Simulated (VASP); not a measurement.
Input of a VASP 6.6.1 run:

INCAR

```
PREC = Accurate
ENCUT = 500
EDIFF = 1E-6
ISMEAR = -1
SIGMA = 0.02
LREAL = False
LASPH = True
NELM = 120
ALGO = Normal
ISIF = 2
LWAVE = False
LCHARG = False
GGA = PE
ISYM = 0
NBANDS = 11
GGA_COMPAT = False
```

KPOINTS

```
Automatic mesh
0
Gamma
  8 8 8
```

The input POSCAR:

```
BP
1.0
    0.0000000000      2.1554244777      2.1554244777
    2.1554244777      0.0000000000      2.1554244777
    2.1554244777      2.1554244777      0.0000000000
B P
1 1
Direct
    0.0000000000      0.0000000000      0.0000000000
    0.5000000000      0.5000000000      0.5000000000
```

Potentials or basis: VASP PAW PBE potentials, release 64 (B, P).

The run is started by

```sh
$ cat potpaw_PBE.64/B/POTCAR potpaw_PBE.64/P/POTCAR > POTCAR
$ mpirun -np 1 vasp_std > vasp.out
```

Estimate the pressure.

-0.4 GPa.

Estimate the band gap on the k mesh.

zero (bands 4 and 5 overlap by 4.11 eV).

Caveat: the structure was generated, so it needn't be the stable form of BP.

The PBE single point behind this (2 atoms in its input) took 57 s of wall time on one MPI rank of Intel Xeon 8259CL. The host was shared with other jobs.
